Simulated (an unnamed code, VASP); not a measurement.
**Cu3O: VASP beside the unnamed code**

INCAR

```
SYSTEM = Cu3O
ALGO = Normal
EDIFF = 1E-6
EDIFFG = -0.01
ENCUT = 600
GGA = PE
IBRION = 2
ISIF = 3
ISMEAR = 0
LASPH = .True.
LCHARG = .False.
LREAL = .False.
LWAVE = .False.
NELM = 100
NSW = 100
PREC = Accurate
SIGMA = 0.1
```

Contents of KPOINTS:

```
k-points
0
Gamma
  12 12 18
  0 0 0
```

File POSCAR:

```
Cu3O
1.0
    4.7687726159      0.0000000000      0.0000000000
   -2.3843863079      4.1298782302      0.0000000000
    0.0000000000      0.0000000000      2.4146078571
Cu O
3 1
Direct
    0.5000000000      0.0000000000      0.5000000000
    0.0000000000      0.5000000000      0.5000000000
    0.5000000000      0.5000000000      0.5000000000
    0.0000000000      0.0000000000      0.0000000000
```

Input for the unnamed code:

```yaml
crystal:
  lattice:
    - [4.7687731267, 0.0, 0.0]
    - [-2.3843865633, 4.1298786726, 0.0]
    - [0.0, 0.0, 2.4146074643]
  atoms:
    - { symbol: Cu, position: [0.5, 0.0, 0.5] }
    - { symbol: Cu, position: [0.0, 0.5, 0.5] }
    - { symbol: Cu, position: [0.5, 0.5, 0.5] }
    - { symbol: O, position: [0.0, 0.0, 0.0] }
basis:
  ecutwfc: 420
kpoints:
  mp_grid: { grid: [12, 12, 18] }
hamiltonian:
  xc: pbe
scf:
  occupations: { method: gaussian, width: 0.1 }
output:
  forces: true
  stress: true
  eigenvalues: true
  write_density: true
  write_potential: true
  elf: true
  volumetric_format: npy
relax:
  adjacent_minimum: "off"
  f_tol: 0.01
  max_steps: 80
  cell: { stress_tol: 0.05 }
```

Alike in both runs: task relaxation of cell and atoms; functional PBE; k mesh 12 × 12 × 18; occupations gaussian, width 0.1 eV; no spin polarisation.

|  | VASP | unnamed code |
| --- | --- | --- |
| version | VASP 6.6.1 | unnamed code |
| potentials or method | VASP PAW PBE potentials, release 64 (Cu, O) | scalar-relativistic, plane waves, PAW |
| plane-wave cutoff (eV) | 600 | 420 |
| valence electrons in the cell | 39 | 63 |

VASP gave:

| Property | Result |
| --- | --- |
| gap on the k mesh at the Fermi level, each at its own relaxed structure (eV) | none |
| relaxed volume (Å³/atom) | 11.91 |
| relaxed length of the cell vector where the two differ most in proportion (Å) | 4.783 |

Task: What did the unnamed code give for the same quantities?

Result: gap on the k mesh at the Fermi level, each at its own relaxed structure (eV): none; relaxed volume (Å³/atom): 11.90; relaxed length of the cell vector where the two differ most in proportion (Å): 4.780.

A gap of «none» marks a metal or a gap that the smearing closes. VASP's potentials hold 39 valence electrons a cell and the unnamed code's 63, so a difference there can come from the potentials and not from the codes.

Run times:

- unnamed code: 148 s of wall time on 1 thread of an AMD EPYC (Zen 3), started by `dft run input.yaml --threads 1 --pin off --max-ram 2560MiB --backend cpu --events-out ev --progress --plain --runs-dir out`.

Each run was timed once on a shared host, so it is rough. The unnamed code's time covers its whole relaxation, of 4 steps. The unnamed code was a development build.
